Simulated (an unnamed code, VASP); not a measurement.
Pd: VASP beside the unnamed code

```
Pd
1.0
    -1.51840    1.51840    1.51840
     1.51840   -1.51840    1.51840
     1.51840    1.51840   -1.51840
Pd
1
Direct
  0.00000 0.00000 0.00000
```

Alike in both runs: task single point; functional RPBE; k mesh 16 × 16 × 16; occupations fermi-dirac, width 0.05 eV; collinear spin.

|  | VASP | unnamed code |
| --- | --- | --- |
| version | VASP 6.6.1 | unnamed code |
| potentials or method | VASP PAW PBE potentials, release 64 (Pd) | plane waves (420 eV) with PAW, scalar-relativistic |
| plane-wave cutoff (eV) | 520 | 420 |
| valence electrons in the cell | 10 | 18 |

The unnamed code gave:

```
pressure (GPa)           : 26.2
net moment per atom (μB) : 0.00
```

Task: Estimate VASP's values.

Result: Pressure (GPa): 25.8; net moment per atom (μB): 0.00.

VASP's potentials were made for PBE, not for RPBE. The functional is the same, so the differences come from potentials, cutoffs and numerics. VASP's potentials hold 10 valence electrons a cell and the unnamed code's 18, so a difference there can come from the potentials and not from the codes. The unnamed code's warnings: seeded moment not kept.
